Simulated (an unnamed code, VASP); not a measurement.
One calculation of Cs3Sc, two programs

```
Cs Sc
1.0
    -3.43505    3.43505    6.17099
     3.43505   -3.43505    6.17099
     3.43505    3.43505   -6.17099
Cs Sc
3 1
Direct
  0.50000 0.50000 0.00000
  0.25000 0.75000 0.50000
  0.75000 0.25000 0.50000
  0.00000 0.00000 0.00000
```

Alike in both runs: functional PBE; k mesh 10 × 10 × 10; occupations gaussian, width 0.1 eV; no spin polarisation.

The unnamed code relaxed the structure, and its values are those at the end. VASP's run is a single point on that final structure, the one shown.

|  | VASP | unnamed code |
| --- | --- | --- |
| version | VASP 6.6.1 | unnamed code |
| potentials or method | VASP PAW PBE potentials, release 64 (Cs_sv, Sc_sv) | scalar-relativistic, plane waves, PAW |
| plane-wave cutoff (eV) | 520 | 420 |
| valence electrons in the cell | 38 | 38 |

The unnamed code gave:

| Property | Result |
| --- | --- |
| gap on the k mesh at the Fermi level (eV) | none |
| pressure (GPa) | 0.0 |

Question: What did VASP give for the same quantities?

Answer: gap on the k mesh at the Fermi level (eV): none; pressure (GPa): 0.1.

A gap of «none» marks a metal or a gap that the smearing closes.

Neither program's run includes spin-orbit coupling.

How long it took:

|  | unnamed code | VASP |
| --- | --- | --- |
| wall time | 200 s | not given |
| run on | 1 thread | 1 core |
| processor | Intel Xeon 6975P-C (Granite Rapids) | Intel Xeon 8259CL |
| launch command | `dft run input.yaml --threads 1 --pin off --max-ram 2560MiB --backend cpu --events-out ev --progress --plain --runs-dir out` | `mpirun -np 1 vasp_std > vasp.out` |

Each time is that of a single run on a host shared with other jobs, which can slow it. The unnamed code's time covers its whole relaxation, of 7 steps. The unnamed code was a development build.
